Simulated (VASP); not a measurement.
# CsI: single point with revPBE+D4

Crystal: CsI.

```xyz
2
Lattice="4.5361 0.0000 0.0000 0.0000 4.5361 0.0000 0.0000 0.0000 4.5361" Properties=species:S:1:pos:R:3 pbc="T T T"
Cs    0.0000    0.0000    0.0000
I     2.2680    2.2680    2.2680
```

```json
{
  "Program": "VASP 6.6.1",
  "Task": "single point",
  "Functional": "revPBE",
  "Dispersion": "D4",
  "Potentials or basis": "VASP PAW PBE potentials, release 64 (Cs_sv, I)",
  "Cutoff": "500 eV",
  "k mesh": "6 × 6 × 6",
  "Occupations": "fermi-dirac, width 0.05 eV",
  "Spin": "no spin polarisation",
  "Dipole correction": "no",
  "Further INCAR settings": "ALGO = Normal; EDIFF = 1e-06; NBANDS = 15"
}
```

```
Pressure                   : 1.1 GPa
Band gap on the k mesh     : 4.16 eV, indirect (least direct gap 4.25 eV)
Dispersion energy per atom : -0.270 eV
```

Levels at points of the mesh, in eV from the valence-band top:
```
           k point  band 5  band 6  band 7  band 8  band 9  band 10  band 11  band 12
(0.00, 0.00, 0.00)   -7.10   -0.08   -0.08   -0.08    4.16     4.30     4.30     7.84
(0.50, 0.00, 0.00)   -7.03   -1.56   -0.25   -0.25    5.35     6.74     6.92     6.98
(0.50, 0.50, 0.00)   -6.99   -0.86   -0.86    0.00    4.42     5.06     6.19     6.19
(0.50, 0.50, 0.50)   -7.36   -1.33   -1.33   -1.33    7.39     7.39     7.39     8.03
```

It took 12 s on 1 thread of Intel(R) Xeon(R) 6975P-C (Granite Rapids), on a shared host, peak memory 0.21 GiB.

Caveat: the PAW data sets were made with another functional, which shifts forces and pressure a little; spin-orbit coupling is left out, which moves the levels of the heavy elements. A k mesh can miss the band edges.
